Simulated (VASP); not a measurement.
# SnGeH2 in VASP: single point with PBE+D3(BJ)

Aim: the single point of SnGeH2 with PBE+D3(BJ).

Everything below comes from runs of VASP 6.6.1. Logs are shortened: lines on timing, memory, paths and dates and some standing lists are left out, and cuts for length are marked.

### Step 1. The cell of the first run

The cell holds a slab with vacuum, 4 atoms: a = 4.229 Å, b = 4.229 Å, c = 22.073 Å, α = 90.00°, β = 90.00°, γ = 120.00°.

### Step 2. Single point, PBE+D3(BJ)

Contents of INCAR:

```
ALGO     = Normal         # electronic algorithm
DIPOL    = 0.5 0.5 0.502
EDIFF    = 1E-6           # SCF threshold, eV
ENCUT    = 410            # plane-wave cutoff, eV
GGA      = PE             # functional
GGA_COMPAT= False        
IDIPOL   = 3            
ISIF     = 2              # what is computed and relaxed
ISMEAR   = 0              # smearing method
IVDW     = 12             # dispersion correction
LASPH    = True           # aspherical terms in the spheres
LCHARG   = False          # write CHGCAR
LDIPOL   = True         
LREAL    = False          # projectors in reciprocal space
LWAVE    = False          # write WAVECAR
NBANDS   = 23             # bands
NELM     = 120            # most SCF steps
NELMDL   = -8           
PREC     = Accurate       # precision mode
SIGMA    = 0.05           # smearing width, eV
```

Contents of KPOINTS:

```
k-points
0
Gamma
  9 9 1
```

Contents of POSCAR:

```
SnGeH2
1.0
    4.2294700000      0.0000000000      0.0000000000
   -2.1147350000      3.6628284600      0.0000000000
    0.0000000000      0.0000000000     22.0733334687
Ge Sn H
1 1 2
Direct
    0.3333333300      0.6666666700      0.5238598599
    0.6666666700      0.3333333300      0.4847478101
    0.3333333300      0.6666666700      0.5922681994
    0.6666666700      0.3333333300      0.4077318006
```

Potentials or basis: VASP PAW PBE potentials, release 64 (Ge_d, Sn_d, H).

The run is started by

```sh
$ cat potpaw_PBE.64/Ge_d/POTCAR potpaw_PBE.64/Sn_d/POTCAR potpaw_PBE.64/H/POTCAR > POTCAR
$ mpirun -np 1 vasp_std > vasp.out
```

OUTCAR:

```text
EDIFF = 1E-6
   ENCUT = 410
   GGA = PE
   ISIF = 2
   ISMEAR = 0
   IVDW = 12
   LASPH = True
   LREAL = False
   NELM = 120
   NELMDL = -8
   PREC = Accurate
 IVDW          = 12

 ion  position               nearest neighbor table
   1  0.333  0.667  0.524-   3 1.51   2 2.59   2 2.59   2 2.59
   2  0.667  0.333  0.485-   4 1.70   1 2.59   1 2.59   1 2.59
   3  0.333  0.667  0.592-   1 1.51
   4  0.667  0.333  0.408-   2 1.70

  LATTYP: Found a hexagonal cell.
 ALAT       =     4.2294700000
 C/A-ratio  =     5.2189360531

  Lattice vectors:

 A1 = (   4.2294700000,   0.0000000000,   0.0000000000)
 A2 = (  -2.1147350000,   3.6628284600,   0.0000000000)
 A3 = (   0.0000000000,   0.0000000000,  22.0733334687)

Analysis of symmetry for initial positions (statically):
=====================================================================
 Subroutine PRICEL returns:
 Original cell was already a primitive cell.

 Routine SETGRP: Setting up the symmetry group for a
 hexagonal supercell.

 Subroutine GETGRP returns: Found  6 space group operations
 (whereof  6 operations were pure point group operations)
 out of a pool of 24 trial point group operations.

The static configuration has the point symmetry C_3v.

Analysis of symmetry for dynamics (positions and initial velocities):
=====================================================================
 Subroutine PRICEL returns:
 Original cell was already a primitive cell.

 Routine SETGRP: Setting up the symmetry group for a
 hexagonal supercell.

 Subroutine GETGRP returns: Found  6 space group operations
 (whereof  6 operations were pure point group operations)
 out of a pool of 24 trial point group operations.

The dynamic configuration has the point symmetry C_3v.

 Subroutine INISYM returns: Found  6 space group operations
 (whereof  6 operations are pure point group operations),
 and found     1 'primitive' translations

----------------------------------------------------------------------------------------

                                     Primitive cell

  volume of cell :     341.9562

  direct lattice vectors                    reciprocal lattice vectors
     4.229470000  0.000000000  0.000000000     0.236436244  0.136506529  0.000000000
    -2.114735000  3.662828460  0.000000000     0.000000000  0.273013058  0.000000000
     0.000000000  0.000000000 22.073333469     0.000000000  0.000000000  0.045303533

  length of vectors
     4.229470000  4.229469996 22.073333469     0.273013058  0.273013058  0.045303533

  position of ions in fractional coordinates (direct lattice)
     0.333333330  0.666666670  0.523859860
     0.666666670  0.333333330  0.484747810
     0.333333330  0.666666670  0.592268199
     0.666666670  0.333333330  0.407731801

  ion indices of the primitive-cell ions
   primitive index   ion index
                 1           1
                 2           2
                 3           3
                 4           4

----------------------------------------------------------------------------------------

 KPOINTS: k-points

Automatic generation of k-mesh.
 Grid dimensions read from file:
 generate k-points for:    9    9    1

 Generating k-lattice:

  Cartesian coordinates                     Fractional coordinates (reciprocal lattice)
     0.026270694  0.015167392  0.000000000     0.111111111  0.000000000  0.000000000
     0.000000000  0.030334784  0.000000000     0.000000000  0.111111111  0.000000000
     0.000000000  0.000000000  0.045303533     0.000000000  0.000000000  1.000000000

  Length of vectors
     0.030334784  0.030334784  0.045303533

  Shift w.r.t. Gamma in fractional coordinates (k-lattice)
     0.000000000  0.000000000  0.000000000

 Subroutine IBZKPT returns following result:
 ===========================================

 Found     12 irreducible k-points:

 Following reciprocal coordinates:
            Coordinates               Weight
  0.000000  0.000000  0.000000      1.000000
  0.111111  0.000000  0.000000      6.000000
  0.222222  0.000000  0.000000      6.000000
  0.333333  0.000000  0.000000      6.000000
  0.444444  0.000000  0.000000      6.000000
  0.111111  0.111111  0.000000      6.000000
  0.222222  0.111111  0.000000     12.000000
  0.333333  0.111111  0.000000     12.000000
  0.444444  0.111111  0.000000      6.000000
  0.222222  0.222222  0.000000      6.000000
  0.333333  0.222222  0.000000     12.000000
  0.333333  0.333333  0.000000      2.000000
   k-points           NKPTS =     12   k-points in BZ     NKDIM =     12   number of bands    NBANDS=     23
   number of dos      NEDOS =    301   number of ions     NIONS =      4
   total plane-waves  NPLWV = 117600
   dimension x,y,z NGX =    28 NGY =   28 NGZ =  150
   dimension x,y,z NGXF=    56 NGYF=   56 NGZF=  300
   ions per type =               1   1   2
   NGX,Y,Z   is equivalent  to a cutoff of  11.01, 11.01, 11.30 a.u.
   NGXF,Y,Z  is equivalent  to a cutoff of  22.01, 22.01, 22.59 a.u.
 SYSTEM =  unknown system
   PREC   = accura    normal or accurate (medium, high low for compatibility)
   ISTART =      0    job   : 0-new  1-cont  2-samecut
   ICHARG =      2    charge: 1-file 2-atom 10-const
   ISPIN  =      1    spin polarized calculation?
   LNONCOLLINEAR =      F non collinear calculations
   LSORBIT =      F    spin-orbit coupling
   LASPH  =      T    aspherical Exc in radial PAW
   ENCUT  =  410.0 eV  30.13 Ry    5.49 a.u.   6.98  6.98 36.44*2*pi/ulx,y,z
   NELM   =    120;   NELMIN=  2; NELMDL= -8     # of ELM steps
   EDIFF  = 0.1E-05   stopping-criterion for ELM
   LREAL  =      F    real-space projection
   EDIFFG = 0.1E-04   stopping-criterion for IOM
   NSW    =      0    number of steps for IOM
   IBRION =     -1    ionic relax: 0-MD 1-quasi-New 2-CG
   NFREE  =      0    steps in history (QN), initial steepest desc. (CG)
   ISIF   =      2    stress and relaxation
   ISYM   =      2    0-nonsym 1-usesym 2-fastsym
   POTIM  = 0.5000    time-step for ionic-motion
   TEBEG  =    0.0;   TEEND  =   0.0 temperature during run
   PSTRESS=    0.0 pullay stress
   NELECT =      30.0000    total number of electrons
   NUPDOWN=      -1.0000    fix difference up-down
   EMIN   =  10.00;   EMAX   =-10.00  energy-range for DOS
   EFERMI =   0.00;   METHOD = LEGACY
   ISMEAR =     0;   SIGMA  =   0.05  broadening in eV -4-tet -1-fermi 0-gaus
   EFERMI_NEDOS =   21; number of points for ismear=-14 and -15
   IALGO  =     38    algorithm
   IMIX   =      4    mixing-type and parameters
     AMIX     =   0.40;   BMIX     =  1.00
     AMIX_MAG =   1.60;   BMIX_MAG =  1.00
  volume/ion in A,a.u.               =      85.49       576.91
  Fermi-wavevector in a.u.,A,eV,Ry     =   0.727431  1.374645  7.199601  0.529156
  Thomas-Fermi vector in A             =   1.818653
   LORBIT       =      0    0 simple, 1 ext, 2 COOP (PROOUT), +10 PAW based schemes
   GGA     = PE    functional components
   LHFCALC =     F    Hartree Fock is set to
   AEXX    =    0.0000 exact exchange contribution
   IVDW    =    12    specifies the selected vdW correction
   LEPSILON=     F    determine dielectric tensor
   LRPA    =     F    only Hartree local field effects (RPA)
 non-spin polarized calculation
 Gauss-broadening in eV      SIGMA  =   0.05
  energy-cutoff  :      410.00
  volume of cell :      341.96
 maximum number of plane-waves:      6495
 NGX is ok and might be reduce to    28
   NGX = 13   NGY = 13   NGZ = 73

 dipolmoment           0.000000      0.000000      0.005158 electrons x Angstroem

 number of electron      30.0000004 magnetization

 dipolmoment           0.000000      0.000000     -0.013508 electrons x Angstroem

 Free energy of the ion-electron system (eV)
  ---------------------------------------------------
  ext. energy  EPLUGINS =         0.00000000
  ---------------------------------------------------
  free energy    TOTEN  =       -14.36819848 eV

  energy without entropy =      -14.36819848  energy(sigma->0) =      -14.36819848

 E-fermi :  -2.6413     XC(G=0):  -2.3349

 val. band max:       -2.8806426743   @ k =   0.0000   0.0000   0.0000
 cond. band min:      -1.7453019318   @ k =   0.0000   0.0000   0.0000
 fundamental gap:      1.1353407426
 Fermi energy:        -2.6413388830

 k-point     1 :       0.0000    0.0000    0.0000
  band No.  band energies     occupation
      1     -26.9909      2.00000
      2     -26.9909      2.00000
      3     -26.9862      2.00000
      4     -26.9362      2.00000
      5     -26.9362      2.00000
      6     -23.9830      2.00000
[... 15 lines left out ...]
     22       1.9571      0.00000
     23       2.9160      0.00000

 k-point     2 :       0.1111    0.0000    0.0000
  band No.  band energies     occupation
      1     -26.9911      2.00000
      2     -26.9910      2.00000
      3     -26.9861      2.00000
      4     -26.9361      2.00000
      5     -26.9358      2.00000
      6     -23.9820      2.00000
[... 15 lines left out ...]
     22       2.0340      0.00000
     23       2.9587      0.00000

 k-point     3 :       0.2222    0.0000    0.0000
  band No.  band energies     occupation
      1     -26.9914      2.00000
      2     -26.9911      2.00000
      3     -26.9861      2.00000
      4     -26.9358      2.00000
      5     -26.9347      2.00000
      6     -23.9801      2.00000
[... 15 lines left out ...]
     22       2.5169      0.00000
     23       3.1018      0.00000
[... 183 lines left out ...]
 k-point    11 :       0.3333    0.2222    0.0000
  band No.  band energies     occupation
      1     -26.9953      2.00000
      2     -26.9880      2.00000
      3     -26.9862      2.00000
      4     -26.9352      2.00000
      5     -26.9327      2.00000
      6     -23.9733      2.00000
[... 15 lines left out ...]
     22       4.0066      0.00000
     23       4.4108      0.00000

 k-point    12 :       0.3333    0.3333    0.0000
  band No.  band energies     occupation
      1     -26.9960      2.00000
      2     -26.9879      2.00000
      3     -26.9855      2.00000
      4     -26.9351      2.00000
      5     -26.9326      2.00000
      6     -23.9699      2.00000
[... 15 lines left out ...]
     22       4.2068      0.00000
     23       4.3524      0.00000

------------------------ aborting loop because EDIFF is reached ----------------------------------------

 vacuum level on the upper side and lower side of the slab       (xc-potential included)        -0.222        -0.054

 Edisp (eV)   -0.36153

 E8    (eV) :    -0.1643

  FORCE on cell =-STRESS in cart. coord.  units (eV):
  Direction    XX          YY          ZZ          XY          YZ          ZX
  --------------------------------------------------------------------------------------
  -------------------------------------------------------------------------------------
  Total       1.37020     1.37020     1.31813     0.00000     0.00000    -0.00000
  in kB       6.41986     6.41986     6.17588     0.00000     0.00000    -0.00000
  external pressure =        6.34 kB  Pullay stress =        0.00 kB

 VOLUME and BASIS-vectors are now :
 -----------------------------------------------------------------------------
  energy-cutoff  :      410.00
  volume of cell :      341.96
      direct lattice vectors                 reciprocal lattice vectors
     4.229470000  0.000000000  0.000000000     0.236436244  0.136506529  0.000000000
    -2.114735000  3.662828460  0.000000000     0.000000000  0.273013058  0.000000000
     0.000000000  0.000000000 22.073333469     0.000000000  0.000000000  0.045303533

 POSITION                                       TOTAL-FORCE (eV/Angst)
 -----------------------------------------------------------------------------------
     -0.00000      2.44189     11.56333        -0.000000      0.000000     -0.603934
      2.11474      1.22094     10.70000         0.000000      0.000000      0.383672
     -0.00000      2.44189     13.07333        -0.000000     -0.000000      0.580588
      2.11474      1.22094      9.00000        -0.000000     -0.000000     -0.360326
 -----------------------------------------------------------------------------------
    total drift:                               -0.000005      0.000001      0.000849

  FREE ENERGIE OF THE ION-ELECTRON SYSTEM (eV)
  ---------------------------------------------------
  free  energy   TOTEN  =       -14.7297317088 eV

  energy  without entropy=      -14.7297317088  energy(sigma->0) =      -14.72973171

 vacuum level on the upper side and lower side of the slab         1.477         1.639
```

Wall time 2.1 min (1 thread of Intel Xeon (Emerald Rapids), shared host); peak memory 0.37 GiB.

What came out:

| Item | Value |
| --- | --- |
| Free energy | -14.7297 eV |
| Largest force | 0.604 eV/Å |
| Band gap on the k mesh | 1.14 eV |
| Dispersion energy per atom | -0.090 eV |

Forces in eV/Å, atoms in the order of the input:
```
Ge   0.000  0.000 -0.604
Sn   0.000  0.000  0.384
H    0.000  0.000  0.581
H    0.000  0.000 -0.360
```

Caveat: spin-orbit coupling is left out, which moves the levels of the heavy elements.
